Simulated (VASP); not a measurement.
# GaPH2 in VASP: settings compared

GaPH2 is run at these levels: PBE+D3(BJ), r2SCAN; tasks: single point.

All numbers are computed with VASP 6.6.1; they aren't measurements. Logs are shortened: lines on timing, memory, paths and dates and some standing lists are left out, and cuts for length are marked.

### Step 1. The cell of the first run

The cell holds a slab with vacuum, 4 atoms: a = 3.723 Å, b = 3.723 Å, c = 32.000 Å, α = 90.00°, β = 90.00°, γ = 120.00°.

### Step 2. Single point, PBE+D3(BJ) (biaxial strain -0.040, then relaxed in part)

Contents of INCAR:

```
SYSTEM = GaPH2
PREC = Accurate ; ENCUT = 400
EDIFF = 1E-6 ; ISMEAR = 0
SIGMA = 0.02 ; LREAL = .FALSE.
LASPH = .TRUE. ; NELM = 120
ALGO = Normal ; ISIF = 2
LWAVE = .FALSE. ; LCHARG = .FALSE.
LDIPOL = .TRUE. ; IDIPOL = 3
DIPOL = 0.5 0.5 0.501 ; GGA = PE
IVDW = 12 ; NBANDS = 18
GGA_COMPAT = .FALSE. ; NELMDL = -8
```

Contents of KPOINTS:

```
Automatic mesh
0
G
  9 9 1
  0 0 0
```

Contents of POSCAR:

```
GaPH2
1.0
    3.7227524116      0.0000000000      0.0000000000
   -1.8613762058      3.2239981604      0.0000000000
    0.0000000000      0.0000000000     32.0000000000
Ga P H
1 1 2
Direct
    0.3333333333      0.6666666667      0.5134445315
    0.6666666667      0.3333333333      0.4868339339
    0.3333333333      0.6666666667      0.5619345936
    0.6666666667      0.3333333333      0.4424744410
```

Potentials or basis: VASP PAW PBE potentials, release 64 (Ga_d, P, H).

On the command line:

```sh
cat potpaw_PBE.64/Ga_d/POTCAR potpaw_PBE.64/P/POTCAR potpaw_PBE.64/H/POTCAR > POTCAR
mpirun -np 1 vasp_std > vasp.out
```

OUTCAR:

```text
SYSTEM = GaPH2
   PREC = Accurate
   ENCUT = 400
   EDIFF = 1E-6
   ISMEAR = 0
   LREAL = .FALSE.
   LASPH = .TRUE.
   NELM = 120
   ISIF = 2
   GGA = PE
   IVDW = 12
   NELMDL = -8
 IVDW          = 12

 ion  position               nearest neighbor table
   1  0.333  0.667  0.513-   3 1.55   2 2.31   2 2.31   2 2.31
   2  0.667  0.333  0.487-   4 1.42   1 2.31   1 2.31   1 2.31
   3  0.333  0.667  0.562-   1 1.55
   4  0.667  0.333  0.442-   2 1.42

  LATTYP: Found a hexagonal cell.
 ALAT       =     3.7227524116
 C/A-ratio  =     8.5957905501

  Lattice vectors:

 A1 = (   3.7227524116,   0.0000000000,   0.0000000000)
 A2 = (  -1.8613762058,   3.2239981604,   0.0000000000)
 A3 = (   0.0000000000,   0.0000000000,  32.0000000000)

Analysis of symmetry for initial positions (statically):
=====================================================================
 Subroutine PRICEL returns:
 Original cell was already a primitive cell.

 Routine SETGRP: Setting up the symmetry group for a
 hexagonal supercell.

 Subroutine GETGRP returns: Found  6 space group operations
 (whereof  6 operations were pure point group operations)
 out of a pool of 24 trial point group operations.

The static configuration has the point symmetry C_3v.

Analysis of symmetry for dynamics (positions and initial velocities):
=====================================================================
 Subroutine PRICEL returns:
 Original cell was already a primitive cell.

 Routine SETGRP: Setting up the symmetry group for a
 hexagonal supercell.

 Subroutine GETGRP returns: Found  6 space group operations
 (whereof  6 operations were pure point group operations)
 out of a pool of 24 trial point group operations.

The dynamic configuration has the point symmetry C_3v.

 Subroutine INISYM returns: Found  6 space group operations
 (whereof  6 operations are pure point group operations),
 and found     1 'primitive' translations

----------------------------------------------------------------------------------------

                                     Primitive cell

  volume of cell :     384.0687

  direct lattice vectors                    reciprocal lattice vectors
     3.722752412  0.000000000  0.000000000     0.268618455  0.155086937  0.000000000
    -1.861376206  3.223998160  0.000000000     0.000000000  0.310173874  0.000000000
     0.000000000  0.000000000 32.000000000     0.000000000  0.000000000  0.031250000

  length of vectors
     3.722752412  3.722752412 32.000000000     0.310173874  0.310173874  0.031250000

  position of ions in fractional coordinates (direct lattice)
     0.333333333  0.666666667  0.513444531
     0.666666667  0.333333333  0.486833934
     0.333333333  0.666666667  0.561934594
     0.666666667  0.333333333  0.442474441

  ion indices of the primitive-cell ions
   primitive index   ion index
                 1           1
                 2           2
                 3           3
                 4           4

----------------------------------------------------------------------------------------

 KPOINTS: Automatic mesh

Automatic generation of k-mesh.
 Grid dimensions read from file:
 generate k-points for:    9    9    1

 Generating k-lattice:

  Cartesian coordinates                     Fractional coordinates (reciprocal lattice)
     0.029846495  0.017231882  0.000000000     0.111111111 -0.000000000  0.000000000
     0.000000000  0.034463764  0.000000000     0.000000000  0.111111111  0.000000000
     0.000000000  0.000000000  0.031250000     0.000000000  0.000000000  1.000000000

  Length of vectors
     0.034463764  0.034463764  0.031250000

  Shift w.r.t. Gamma in fractional coordinates (k-lattice)
     0.000000000  0.000000000  0.000000000

 Subroutine IBZKPT returns following result:
 ===========================================

 Found     12 irreducible k-points:

 Following reciprocal coordinates:
            Coordinates               Weight
  0.000000  0.000000  0.000000      1.000000
  0.111111 -0.000000  0.000000      6.000000
  0.222222  0.000000  0.000000      6.000000
  0.333333  0.000000  0.000000      6.000000
  0.444444  0.000000  0.000000      6.000000
  0.111111  0.111111  0.000000      6.000000
  0.222222  0.111111  0.000000     12.000000
  0.333333  0.111111  0.000000     12.000000
  0.444444  0.111111  0.000000      6.000000
  0.222222  0.222222  0.000000      6.000000
  0.333333  0.222222  0.000000     12.000000
  0.333333  0.333333  0.000000      2.000000
   k-points           NKPTS =     12   k-points in BZ     NKDIM =     12   number of bands    NBANDS=     18
   number of dos      NEDOS =    301   number of ions     NIONS =      4
   total plane-waves  NPLWV = 120960
   dimension x,y,z NGX =    24 NGY =   24 NGZ =  210
   dimension x,y,z NGXF=    48 NGYF=   48 NGZF=  420
   ions per type =               1   1   2
   NGX,Y,Z   is equivalent  to a cutoff of  10.72, 10.72, 10.91 a.u.
   NGXF,Y,Z  is equivalent  to a cutoff of  21.44, 21.44, 21.82 a.u.
 SYSTEM =  GaPH2
   PREC   = accura    normal or accurate (medium, high low for compatibility)
   ISTART =      0    job   : 0-new  1-cont  2-samecut
   ICHARG =      2    charge: 1-file 2-atom 10-const
   ISPIN  =      1    spin polarized calculation?
   LNONCOLLINEAR =      F non collinear calculations
   LSORBIT =      F    spin-orbit coupling
   LASPH  =      T    aspherical Exc in radial PAW
   ENCUT  =  400.0 eV  29.40 Ry    5.42 a.u.   6.07  6.07 52.18*2*pi/ulx,y,z
   NELM   =    120;   NELMIN=  2; NELMDL= -8     # of ELM steps
   EDIFF  = 0.1E-05   stopping-criterion for ELM
   LREAL  =      F    real-space projection
   EDIFFG = 0.1E-04   stopping-criterion for IOM
   NSW    =      0    number of steps for IOM
   IBRION =     -1    ionic relax: 0-MD 1-quasi-New 2-CG
   NFREE  =      0    steps in history (QN), initial steepest desc. (CG)
   ISIF   =      2    stress and relaxation
   ISYM   =      2    0-nonsym 1-usesym 2-fastsym
   POTIM  = 0.5000    time-step for ionic-motion
   TEBEG  =    0.0;   TEEND  =   0.0 temperature during run
   PSTRESS=    0.0 pullay stress
   NELECT =      20.0000    total number of electrons
   NUPDOWN=      -1.0000    fix difference up-down
   EMIN   =  10.00;   EMAX   =-10.00  energy-range for DOS
   EFERMI =   0.00;   METHOD = LEGACY
   ISMEAR =     0;   SIGMA  =   0.02  broadening in eV -4-tet -1-fermi 0-gaus
   EFERMI_NEDOS =   21; number of points for ismear=-14 and -15
   IALGO  =     38    algorithm
   IMIX   =      4    mixing-type and parameters
     AMIX     =   0.40;   BMIX     =  1.00
     AMIX_MAG =   1.60;   BMIX_MAG =  1.00
  volume/ion in A,a.u.               =      96.02       647.96
  Fermi-wavevector in a.u.,A,eV,Ry     =   0.611339  1.155263  5.084973  0.373735
  Thomas-Fermi vector in A             =   1.667227
   LORBIT       =      0    0 simple, 1 ext, 2 COOP (PROOUT), +10 PAW based schemes
   GGA     = PE    functional components
   LHFCALC =     F    Hartree Fock is set to
   AEXX    =    0.0000 exact exchange contribution
   IVDW    =    12    specifies the selected vdW correction
   LEPSILON=     F    determine dielectric tensor
   LRPA    =     F    only Hartree local field effects (RPA)
 non-spin polarized calculation
 Gauss-broadening in eV      SIGMA  =   0.02
  energy-cutoff  :      400.00
  volume of cell :      384.07
 maximum number of plane-waves:      7038
   NGX = 13   NGY = 13   NGZ =105

 dipolmoment           0.000000      0.000000     -0.000008 electrons x Angstroem

 number of electron      20.0000013 magnetization

 dipolmoment           0.000000      0.000000      0.109362 electrons x Angstroem

 Free energy of the ion-electron system (eV)
  ---------------------------------------------------
  ext. energy  EPLUGINS =         0.00000000
  ---------------------------------------------------
  free energy    TOTEN  =       -15.32181891 eV

  energy without entropy =      -15.32181891  energy(sigma->0) =      -15.32181891

 E-fermi :  -3.8013     XC(G=0):  -1.6691

 val. band max:       -3.9091724101   @ k =   0.0000   0.0000   0.0000
 cond. band min:      -0.9354540713   @ k =   0.0000   0.0000   0.0000
 fundamental gap:      2.9737183387
 Fermi energy:        -3.8012864367

 k-point     1 :       0.0000    0.0000    0.0000
  band No.  band energies     occupation
      1     -17.9380      2.00000
      2     -17.9291      2.00000
      3     -17.9291      2.00000
      4     -17.7641      2.00000
      5     -17.7641      2.00000
      6     -15.8923      2.00000
[... 10 lines left out ...]
     17       1.3589      0.00000
     18       1.7957      0.00000

 k-point     2 :       0.1111   -0.0000    0.0000
  band No.  band energies     occupation
      1     -17.9640      2.00000
      2     -17.9221      2.00000
      3     -17.9076      2.00000
      4     -17.7700      2.00000
      5     -17.7646      2.00000
      6     -15.7537      2.00000
[... 10 lines left out ...]
     17       1.7983      0.00000
     18       1.9867      0.00000

 k-point     3 :       0.2222    0.0000    0.0000
  band No.  band energies     occupation
      1     -17.9983      2.00000
      2     -17.9046      2.00000
      3     -17.8849      2.00000
      4     -17.7828      2.00000
      5     -17.7656      2.00000
      6     -15.3624      2.00000
[... 10 lines left out ...]
     17       2.4952      0.00000
     18       2.7160      0.00000

 k-point     4 :       0.3333    0.0000    0.0000
  band No.  band energies     occupation
      1     -18.0293      2.00000
      2     -17.8849      2.00000
      3     -17.8669      2.00000
      4     -17.7946      2.00000
      5     -17.7662      2.00000
      6     -14.8082      2.00000
[... 123 lines left out ...]
      4     -17.7940      2.00000
      5     -17.7715      2.00000
      6     -14.5232      2.00000
[... 10 lines left out ...]
     17       2.8622      0.00000
     18       3.2926      0.00000

 k-point    11 :       0.3333    0.2222    0.0000
  band No.  band energies     occupation
      1     -18.0416      2.00000
      2     -17.8795      2.00000
      3     -17.8550      2.00000
      4     -17.7942      2.00000
      5     -17.7758      2.00000
      6     -14.1208      2.00000
[... 10 lines left out ...]
     17       3.9358      0.00000
     18       4.4007      0.00000

 k-point    12 :       0.3333    0.3333    0.0000
  band No.  band energies     occupation
      1     -18.0416      2.00000
      2     -17.8784      2.00000
      3     -17.8554      2.00000
      4     -17.7873      2.00000
      5     -17.7841      2.00000
      6     -13.9706      2.00000
[... 10 lines left out ...]
     17       4.6803      0.00000
     18       5.0125      0.00000

------------------------ aborting loop because EDIFF is reached ----------------------------------------

 vacuum level on the upper side and lower side of the slab       (xc-potential included)         0.803        -0.815

 Edisp (eV)   -0.39230

 E8    (eV) :    -0.1613

  FORCE on cell =-STRESS in cart. coord.  units (eV):
  Direction    XX          YY          ZZ          XY          YZ          ZX
  --------------------------------------------------------------------------------------
  -------------------------------------------------------------------------------------
  Total       1.94124     1.94124    -0.21360     0.00000    -0.00000     0.00000
  in kB       8.09807     8.09807    -0.89106     0.00000    -0.00000     0.00000
  external pressure =        5.10 kB  Pullay stress =        0.00 kB

 VOLUME and BASIS-vectors are now :
 -----------------------------------------------------------------------------
  energy-cutoff  :      400.00
  volume of cell :      384.07
      direct lattice vectors                 reciprocal lattice vectors
     3.722752412  0.000000000  0.000000000     0.268618455  0.155086937  0.000000000
    -1.861376206  3.223998160  0.000000000     0.000000000  0.310173874  0.000000000
     0.000000000  0.000000000 32.000000000     0.000000000  0.000000000  0.031250000

 POSITION                                       TOTAL-FORCE (eV/Angst)
 -----------------------------------------------------------------------------------
     -0.00000      2.14933     16.43023         0.000000     -0.000000      0.019419
      1.86138      1.07467     15.57869        -0.000000      0.000000     -0.024039
     -0.00000      2.14933     17.98191        -0.000000     -0.000000     -0.017718
      1.86138      1.07467     14.15918        -0.000000     -0.000000      0.022338
 -----------------------------------------------------------------------------------
    total drift:                                0.000001     -0.000002      0.000542

  FREE ENERGIE OF THE ION-ELECTRON SYSTEM (eV)
  ---------------------------------------------------
  free  energy   TOTEN  =       -15.7141153316 eV

  energy  without entropy=      -15.7141153316  energy(sigma->0) =      -15.71411533

 vacuum level on the upper side and lower side of the slab         1.885         0.236
```

Wall time 2.5 min (1 thread of Intel Xeon 8481C, shared host); peak memory 0.37 GiB.

What came out:

| Item | Value |
| --- | --- |
| Free energy | -15.7141 eV |
| Largest force | 0.024 eV/Å |
| Band gap on the k mesh | 2.97 eV |
| Dispersion energy per atom | -0.098 eV |

Forces in eV/Å, atoms in the order of the input:
```
Ga   0.000  0.000  0.019
P    0.000  0.000 -0.024
H    0.000  0.000 -0.018
H    0.000  0.000  0.022
```

Caveat: the cell differs from its parent crystal (biaxial strain -0.040, then relaxed in part).

### Step 3. Single point, r2SCAN

This run uses another cell than the first one.

Contents of POSCAR:

```
GaPH2
1.0
    3.8778670954      0.0000000000      0.0000000000
   -1.9389335477      3.3583314171      0.0000000000
    0.0000000000      0.0000000000     32.0000000000
Ga P H
1 1 2
Direct
    0.3333333333      0.6666666667      0.5123450979
    0.6666666667      0.3333333333      0.4878894289
    0.3333333333      0.6666666667      0.5609928565
    0.6666666667      0.3333333333      0.4434601167
```

Contents of INCAR.step1:

```
SYSTEM = GaPH2
PREC = Accurate
ENCUT = 440
ISMEAR = 0
SIGMA = 0.02
LREAL = .False.
LASPH = .True.
NELM = 120
LDIPOL = .True.
IDIPOL = 3
DIPOL = 0.5 0.5 0.501
NBANDS = 18
GGA = PE
ALGO = Normal
EDIFF = 1E-5
LWAVE = .True.
LCHARG = .False.
GGA_COMPAT = .False.
NELMDL = -8
```

Contents of INCAR.step2:

```
SYSTEM = GaPH2
PREC = Accurate
ENCUT = 440
EDIFF = 1E-6
ISMEAR = 0
SIGMA = 0.02
LREAL = .False.
LASPH = .True.
NELM = 120
ALGO = Normal
ISIF = 2
LWAVE = .False.
LCHARG = .False.
LDIPOL = .True.
IDIPOL = 3
DIPOL = 0.5 0.5 0.501
METAGGA = R2SCAN
LMIXTAU = .True.
NBANDS = 18
ISTART = 1
GGA_COMPAT = .False.
```

Contents of KPOINTS:

```
regular mesh
0
Gamma
  9 9 1
  0 0 0
```

Potentials or basis: VASP PAW PBE potentials, release 64 (Ga_d, P, H).

On the command line:

```sh
cat potpaw_PBE.64/Ga_d/POTCAR potpaw_PBE.64/P/POTCAR potpaw_PBE.64/H/POTCAR > POTCAR
cp INCAR.step1 INCAR
mpirun -np 1 vasp_std > vasp.out
cp INCAR.step2 INCAR
mpirun -np 1 vasp_std > vasp.out
```

It took 11 min on 1 thread of Intel Xeon 8481C, shared host; peak memory 0.53 GiB.

The run converged. Its results:

| Item | Value |
| --- | --- |
| Free energy | -27.8511 eV |
| Largest force | 0.244 eV/Å |
| Band gap on the k mesh | 2.90 eV |

Forces in eV/Å, atoms in the order of the input:
```
Ga   0.000  0.000  0.078
P    0.000  0.000 -0.155
H    0.000  0.000 -0.167
H    0.000  0.000  0.244
```

Levels at points of the mesh, in eV from the valence-band top:
```tsv
k point	band 8	band 9	band 10	band 11	band 12	band 13
(0.00, 0.00, 0.00)	-2.06	0.00	0.00	2.90	4.44	4.99
```

Caveat: the PAW data sets were made with another functional, which shifts forces and pressure a little.
